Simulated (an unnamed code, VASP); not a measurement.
SiGe2 in VASP and in the unnamed code

Contents of POSCAR:

```
SiGe2
1.0
    3.9955312957     -0.0000000289      0.0000000000
   -1.9977656229      3.4602316181      0.0000000000
    0.0000000000      0.0000000000      9.7871257000
Si Ge
2 4
Direct
    0.3333333333      0.6666666667      0.7914950000
    0.6666666667      0.3333333333      0.2085050000
    0.6666666667      0.3333333333      0.4558770000
    0.0000000000      0.0000000000      0.1276240000
    0.3333333333      0.6666666667      0.5441230000
    0.0000000000      0.0000000000      0.8723760000
```

Contents of INCAR.step1:

```
SYSTEM = SiGe2
ALGO = Normal
EDIFF = 1E-4
ENCUT = 520
GGA = PE
ISMEAR = 0
LASPH = .TRUE.
LCHARG = .FALSE.
LREAL = .FALSE.
LWAVE = .TRUE.
NBANDS = 41
NELM = 80
PREC = Accurate
SIGMA = 0.02
```

The input INCAR.step2:

```
SYSTEM = SiGe2
ALGO = Normal
EDIFF = 1E-7
ENCUT = 520
ISIF = 2
ISMEAR = 0
ISTART = 1
LASPH = .TRUE.
LCHARG = .TRUE.
LELF = .TRUE.
LMIXTAU = .TRUE.
LREAL = .FALSE.
LVHAR = .TRUE.
LWAVE = .FALSE.
METAGGA = R2SCAN
NBANDS = 41
NELM = 80
PREC = Accurate
SIGMA = 0.02
```

File KPOINTS:

```
k-points
0
G
  12 12 4
  0 0 0
```

Input for the unnamed code:

```yaml
crystal:
  lattice:
    - [3.9955312957, -2.89e-08, 0.0]
    - [-1.9977656229, 3.4602316181, 0.0]
    - [0.0, 0.0, 9.7871257]
  atoms:
    - { symbol: Si, position: [0.3333333333, 0.6666666667, 0.791495] }
    - { symbol: Si, position: [0.6666666667, 0.3333333333, 0.208505] }
    - { symbol: Ge, position: [0.6666666667, 0.3333333333, 0.455877] }
    - { symbol: Ge, position: [0.0, 0.0, 0.127624] }
    - { symbol: Ge, position: [0.3333333333, 0.6666666667, 0.544123] }
    - { symbol: Ge, position: [0.0, 0.0, 0.872376] }
basis:
  ecutwfc: 500
kpoints:
  mp_grid: { grid: [12, 12, 4] }
  band_path:
    path:
      - [[0.0, 0.0, 0.0], [0.5, 0.0, 0.0], [0.33333333, 0.33333333, 0.0], [0.0, 0.0, 0.0], [0.0, 0.0, 0.5], [0.5, 0.0, 0.5], [0.33333333, 0.33333333, 0.5], [0.0, 0.0, 0.5]]
      - [[0.5, 0.0, 0.5], [0.5, 0.0, 0.0]]
      - [[0.33333333, 0.33333333, 0.5], [0.33333333, 0.33333333, 0.0]]
    npoints: 14
hamiltonian:
  xc: r2scan
scf:
  occupations: { method: gaussian, width: 0.02 }
  n_extra_bands: 15
output:
  forces: true
  stress: true
  eigenvalues: true
  populations: true
  dos: { projected: true, de: 0.02, nscf_kmesh: { grid: [18, 18, 6] } }
  bader: true
  write_density: true
  write_potential: true
  elf: true
  volumetric_format: npy
```

Alike in both runs: task single point; functional r2SCAN; k mesh 12 × 12 × 4; occupations gaussian, width 0.02 eV; no spin polarisation.

```csv
,VASP,unnamed code
version,VASP 6.6.1,unnamed code
potentials or method,"VASP PAW PBE potentials, release 64 (Si, Ge_d)","scalar-relativistic, plane waves, PAW"
plane-wave cutoff (eV),520,500
valence electrons in the cell,64,64
```

The unnamed code gave:

```
gap on the k mesh at the Fermi level (eV) : 0.76
least direct gap on the mesh (eV)         : 0.87
pressure (GPa)                            : -2.5
rms of the force components (eV/Å)        : 0.023
```

**Question.** Estimate VASP's values.

**Answer.** gap on the k mesh at the Fermi level (eV): 0.74; least direct gap on the mesh (eV): 0.84; pressure (GPa): -2.5; rms of the force components (eV/Å): 0.019.

VASP's potentials were made for PBE, not for r2SCAN. Atom by atom the forces differ by 0.004 eV/Å (rms over components). The functional is the same, so the differences come from potentials, cutoffs and numerics.

How long it took:

|  | VASP | unnamed code |
| --- | --- | --- |
| wall time | not given | 70 s |
| run on | 1 core | 4 threads |
| processor | Intel Xeon Platinum 8259CL (Skylake/Cascade Lake) | Arm Neoverse V2 |
| launch command | `mpirun -np 1 vasp_std > vasp.out` | `dft run input.yaml --threads 4 --pin off --max-ram 8192MiB --backend cpu --events-out ev --progress --plain --runs-dir out` |

Each run was timed once on a shared host, so it is rough. A run may also have computed things that aren't shown. The unnamed code was a development build.
